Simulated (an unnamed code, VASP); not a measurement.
BSb2As3 in VASP and in the unnamed code

File INCAR:

```
ALGO = Normal ; EDIFF = 1E-6
EDIFFG = -0.01 ; ENCUT = 600
GGA = PE ; IBRION = 2
ISIF = 3 ; ISMEAR = 0
LASPH = True ; LCHARG = False
LREAL = False ; LWAVE = False
NELM = 100 ; NSW = 100
PREC = Accurate ; SIGMA = 0.1
```

KPOINTS

```
k-points
0
Gamma
  12 12 6
```

File POSCAR:

```
BSb2As3
1.0
    5.5077373856      0.0000000000      0.0000000000
   -2.7538686928      4.7698404933      0.0000000000
    0.0000000000      0.0000000000      8.3460204539
B Sb As
1 2 3
Direct
    0.0000000000      0.0000000000      0.5000000000
    0.0000000000      0.0000000000      0.2496708269
    0.0000000000      0.0000000000      0.7503291731
    0.5000000000      0.0000000000      0.5000000000
    0.0000000000      0.5000000000      0.5000000000
    0.5000000000      0.5000000000      0.5000000000
```

Input for the unnamed code:

```yaml
crystal:
  lattice:
    - [5.5077373856, 0.0, 0.0]
    - [-2.7538686928, 4.7698404933, 0.0]
    - [0.0, 0.0, 8.3460204539]
  atoms:
    - { symbol: B, position: [0.0, 0.0, 0.5] }
    - { symbol: Sb, position: [0.0, 0.0, 0.2496708269] }
    - { symbol: Sb, position: [0.0, 0.0, 0.7503291731] }
    - { symbol: As, position: [0.5, 0.0, 0.5] }
    - { symbol: As, position: [0.0, 0.5, 0.5] }
    - { symbol: As, position: [0.5, 0.5, 0.5] }
basis:
  ecutwfc: 420
kpoints:
  mp_grid: { grid: [12, 12, 6] }
hamiltonian:
  xc: pbe
scf:
  occupations: { method: gaussian, width: 0.1 }
output:
  forces: true
  stress: true
  eigenvalues: true
  write_density: true
  write_potential: true
  elf: true
  volumetric_format: npy
relax:
  adjacent_minimum: "off"
  f_tol: 0.01
  max_steps: 80
  cell: { stress_tol: 0.05 }
```

Alike in both runs: task relaxation of cell and atoms; functional PBE; k mesh 12 × 12 × 6; occupations gaussian, width 0.1 eV; no spin polarisation.

|  | VASP | unnamed code |
| --- | --- | --- |
| version | VASP 6.6.1 | unnamed code |
| potentials or method | VASP PAW PBE potentials, release 64 (B, Sb, As) | scalar-relativistic, plane waves, PAW |
| plane-wave cutoff (eV) | 600 | 420 |
| valence electrons in the cell | 28 | 78 |

VASP gave:

```
gap on the k mesh at the Fermi level, each at its own relaxed structure (eV)  : none
relaxed volume (Å³/atom)                                                      : 36.64
relaxed length of the cell vector where the two differ most in proportion (Å) : 8.363
```

What did the unnamed code give for the same quantities?

gap on the k mesh at the Fermi level, each at its own relaxed structure (eV): none; relaxed volume (Å³/atom): 36.97; relaxed length of the cell vector where the two differ most in proportion (Å): 8.430.

A gap of «none» marks a metal or a gap that the smearing closes. VASP's potentials hold 28 valence electrons a cell and the unnamed code's 78, so a difference there can come from the potentials and not from the codes. The unnamed code's warnings: xc potential rough in thin density.

Spin-orbit coupling is off throughout.

Run times:

|  | VASP | unnamed code |
| --- | --- | --- |
| wall time | not given | 256 s |
| run on | 1 core | 1 thread |
| processor | Intel Xeon 6975P-C (Granite Rapids) | Intel Xeon at 2.7 GHz |
| launch command | `mpirun -np 1 vasp_std > vasp.out` | `dft run input.yaml --threads 1 --pin off --max-ram 2560MiB --backend cpu --events-out ev --progress --plain --runs-dir out` |

Each run was timed once on a shared host, so it is rough. The unnamed code's time covers its whole relaxation, of 5 steps. The unnamed code was a development build.
